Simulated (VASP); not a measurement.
Wanted: the native input for a VASP 6.6.1 run.

| Quantity | Value |
| --- | --- |
| Task | relaxation of the atoms |
| Functional | PBE |
| Potentials or basis | VASP PAW PBE potentials, release 64 (Si) |
| Cutoff | 520 eV |
| k mesh | 2 × 2 × 2 |
| Occupations | gaussian, width 0.02 eV |
| Spin | no spin polarisation |
| Dipole correction | no |
| Further INCAR settings | LREAL = Auto; ALGO = Normal; EDIFF = 1e-06; IBRION = 2; EDIFFG = -0.03; NSW = 80 |

The structure of Si (a cell with a defect) lies in POSCAR:

```
Si
1.0
    0.0000000000      5.4300000000      5.4300000000
    5.4300000000      0.0000000000      5.4300000000
    5.4300000000      5.4300000000      0.0000000000
Si
17
Direct
    0.0000000000      0.0000000000      0.0000000000
    0.1250000000      0.1250000000      0.1250000000
    0.0000000000      0.0000000000      0.5000000000
    0.1250000000      0.1250000000      0.6250000000
    0.0000000000      0.5000000000      0.0000000000
    0.1250000000      0.6250000000      0.1250000000
    0.0000000000      0.5000000000      0.5000000000
    0.1250000000      0.6250000000      0.6250000000
    0.5000000000      0.0000000000      0.0000000000
    0.6250000000      0.1250000000      0.1250000000
    0.5000000000      0.0000000000      0.5000000000
    0.6250000000      0.1250000000      0.6250000000
    0.5000000000      0.5000000000      0.0000000000
    0.6250000000      0.6250000000      0.1250000000
    0.5000000000      0.5000000000      0.5000000000
    0.6250000000      0.6250000000      0.6250000000
    0.3775393200      0.3671452000      0.3656697200
```

These files were run (other wordings do the same):

INCAR

```
PREC = Accurate
ENCUT = 520
EDIFF = 1E-6
ISMEAR = 0
SIGMA = 0.02
LREAL = Auto
LASPH = T
NELM = 100
ALGO = Normal
ISIF = 2
LWAVE = F
LCHARG = F
GGA = PE
IBRION = 2
NSW = 80
EDIFFG = -0.03
```

KPOINTS

```
Automatic mesh
0
Gamma
  2 2 2
```

Potentials or basis: VASP PAW PBE potentials, release 64 (Si).

Run with:

```sh
$ cat potpaw_PBE.64/Si/POTCAR > POTCAR
$ mpirun -np 1 vasp_std > vasp.out
```

It gave:

```yaml
Energy_gained_by_relaxing: 9.8 meV/atom
Ionic_steps: 9
Pressure_after_relaxing: 5.3 GPa
Largest_force_after_relaxing: 0.025 eV/Å
Band_gap_on_the_k_mesh: zero (bands 34 and 35 overlap by 0.25 eV)
```

Caveat: the k points lie up to 0.50 Å⁻¹ apart.

Wall time 8.4 min on 1 thread of Intel(R) Xeon(R) 6975P-C (Granite Rapids), on a shared host, peak memory 0.52 GiB.
